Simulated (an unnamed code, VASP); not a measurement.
Two plane-wave programs on CuO2

```
Cu O
1.0
     0.00000    4.04190    4.04190
     4.04190    0.00000    4.04190
     4.04190    4.04190    0.00000
Cu O
2 4
Cartesian
  0.0000 0.0000 0.0000
  2.0210 2.0210 2.0210
  1.0105 1.0105 1.0105
  1.0105 3.0314 3.0314
  3.0314 3.0314 1.0105
  3.0314 1.0105 3.0314
```

Alike in both runs: task relaxation of cell and atoms; functional r2SCAN; k mesh 8 × 8 × 8; occupations gaussian, width 0.1 eV; no spin polarisation.

```csv
,VASP,unnamed code
version,VASP 6.6.1,unnamed code
potentials or method,"VASP PAW PBE potentials, release 64 (Cu, O)","scalar-relativistic, plane waves, PAW"
plane-wave cutoff (eV),660,500
valence electrons in the cell,46,62
```

The unnamed code gave:

```
gap on the k mesh at the Fermi level, each at its own relaxed structure (eV)  : none
relaxed volume (Å³/atom)                                                      : 22.01
relaxed length of the cell vector where the two differ most in proportion (Å) : 5.716
```

Problem. Estimate VASP's values.

Solution. gap on the k mesh at the Fermi level, each at its own relaxed structure (eV): none; relaxed volume (Å³/atom): 22.25; relaxed length of the cell vector where the two differ most in proportion (Å): 5.736.

VASP's potentials were made for PBE, not for r2SCAN. A gap of «none» marks a metal or a gap that the smearing closes. VASP's potentials hold 46 valence electrons a cell and the unnamed code's 62, so a difference there can come from the potentials and not from the codes.

Time and hardware:

|  | VASP | unnamed code |
| --- | --- | --- |
| wall time | not given | 46 s |
| run on | 1 core | 1 thread |
| processor | virtual AMD Turin | Arm Neoverse V1 |
| launch command | `mpirun -np 1 vasp_std > vasp.out` | `dft run input.yaml --threads 1 --pin off --max-ram 3072MiB --backend cpu --events-out ev --progress --plain --runs-dir out` |

Each time is that of a single run on a host shared with other jobs, which can slow it. The unnamed code's time covers its whole relaxation, of 2 steps. The unnamed code was a development build.
